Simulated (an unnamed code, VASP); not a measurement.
**Si: VASP beside the unnamed code**

```xyz
4
Lattice="3.8321 0.0000 0.0000 -1.9161 3.3187 0.0000 0.0000 0.0000 6.3412" Properties=species:S:1:pos:R:3 pbc="T T T"
Si    0.0000    2.2125    0.3999
Si    1.9161    1.1062    3.5705
Si    0.0000    2.2125    2.7707
Si    1.9161    1.1062    5.9414
```

Alike in both runs: task single point; functional HSE06; k mesh 6 × 6 × 4; no spin polarisation.

|  | VASP | unnamed code |
| --- | --- | --- |
| version | VASP 6.6.1 | unnamed code |
| potentials or method | VASP PAW PBE potentials, release 64 (Si) | plane waves, PAW |
| plane-wave cutoff (eV) | 520 | 420 |
| occupations | gaussian, width 0.01 eV | fixed |
| valence electrons in the cell | 16 | 16 |

```tsv
	VASP	unnamed code	unnamed code less VASP
gap on the k mesh at the Fermi level (eV)	0.98	0.97	-0.012
pressure (GPa)	-0.5	-0.2	+0.34
traceless stress, the component that is largest in VASP (GPa)	-0.27	-0.26	+0.008
rms of the force components (eV/Å)	0.012	0.011	-0.0011
```

Atom by atom the forces differ by 0.001 eV/Å (rms over components). The unnamed code's warnings: stress exchange threshold loose, stress scf threshold loose.

Cost of the runs:

- unnamed code: 57 s of wall time on 2 threads of an Arm Neoverse V2, started by `dft run input.yaml --threads 2 --pin off --max-ram 2211MiB --backend cpu --events-out ev --progress --plain --runs-dir out`.

Each time is that of a single run on a host shared with other jobs, which can slow it. A run may also have computed things that aren't shown. The unnamed code was a development build.
